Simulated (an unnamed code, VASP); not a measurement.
Ag: VASP beside the unnamed code

File INCAR:

```
SYSTEM = Ag
PREC = Accurate ; ENCUT = 400
EDIFF = 1E-6 ; ISMEAR = 1
SIGMA = 0.1 ; LREAL = .False.
LASPH = .True. ; NELM = 120
ALGO = Normal ; ISIF = 2
LWAVE = .False. ; LCHARG = .False.
LDIPOL = .True. ; IDIPOL = 3
DIPOL = 0.5 0.5 0.500 ; GGA = PS
NBANDS = 48 ; GGA_COMPAT = .False.
NELMDL = -8
```

File KPOINTS:

```
regular mesh
0
Gamma
  13 13 1
  0 0 0
```

File POSCAR:

```
Ag
1.0
    2.8663098920      0.0000000000      0.0000000000
    1.4331549460      2.4822971810      0.0000000000
    0.0000000000      0.0000000000     26.0419933590
Ag
7
Direct
    0.0000000000      0.0000000000      0.2303971097
    0.3333333333      0.3333333333      0.3202647398
    0.6666666667      0.6666666667      0.4101323699
    0.0000000000      0.0000000000      0.5000000000
    0.3333333333      0.3333333333      0.5898676301
    0.6666666667      0.6666666667      0.6797352602
    0.0000000000      0.0000000000      0.7696028903
```

Input for the unnamed code:

```yaml
crystal:
  lattice:
    - [2.866309892, 0.0, 0.0]
    - [1.433154946, 2.482297181, 0.0]
    - [0.0, 0.0, 26.041993359]
  atoms:
    - { symbol: Ag, position: [0.0, 0.0, 0.2303971097] }
    - { symbol: Ag, position: [0.3333333333, 0.3333333333, 0.3202647398] }
    - { symbol: Ag, position: [0.6666666667, 0.6666666667, 0.4101323699] }
    - { symbol: Ag, position: [0.0, 0.0, 0.5] }
    - { symbol: Ag, position: [0.3333333333, 0.3333333333, 0.5898676301] }
    - { symbol: Ag, position: [0.6666666667, 0.6666666667, 0.6797352602] }
    - { symbol: Ag, position: [0.0, 0.0, 0.7696028903] }
kpoints:
  mp_grid: { grid: [13, 13, 1] }
scf:
  occupations: { method: cold, width: 0.1 }
hamiltonian:
  xc: pbesol
  pseudopotentials: { kind: paw }
output:
  forces: true
  stress: false
  populations: false
efield:
  axis: 3
  dipole_correction: true
```

Alike in both runs: task single point; functional PBEsol; k mesh 13 × 13 × 1; no spin polarisation.

|  | VASP | unnamed code |
| --- | --- | --- |
| version | VASP 6.6.1 | unnamed code |
| potentials or method | VASP PAW PBE potentials, release 64 (Ag) | plane-wave PAW, scalar-relativistic |
| plane-wave cutoff (eV) | 400 | 420 |
| occupations | methfessel-paxton of order 1, width 0.1 eV | cold, width 0.1 eV |
| valence electrons in the cell | 77 | 133 |

|  | VASP | unnamed code | unnamed code less VASP |
| --- | --- | --- | --- |
| rms of the force components (eV/Å) | 0.012 | 0.011 | -0.0009 |

VASP's potentials were made for PBE, not for PBEsol. Atom by atom the forces differ by 0.002 eV/Å (rms over components). VASP's potentials hold 77 valence electrons a cell and the unnamed code's 133, so a difference there can come from the potentials and not from the codes. The unnamed code's warnings: vacuum density over bound.

Run times:

|  | VASP | unnamed code |
| --- | --- | --- |
| wall time | not given | 19 s |
| run on | 1 core | 2 threads |
| processor | Intel Xeon 8259CL | Intel Xeon at 2.3 GHz |
| launch command | `mpirun -np 1 vasp_std > vasp.out` | `dft run input.yaml --threads 2 --pin off --max-ram 4096MiB --backend cpu --events-out ev --progress --plain --runs-dir out` |

Each run was timed once on a shared host, so it is rough. A time includes anything else that the run computed. The unnamed code was a development build.
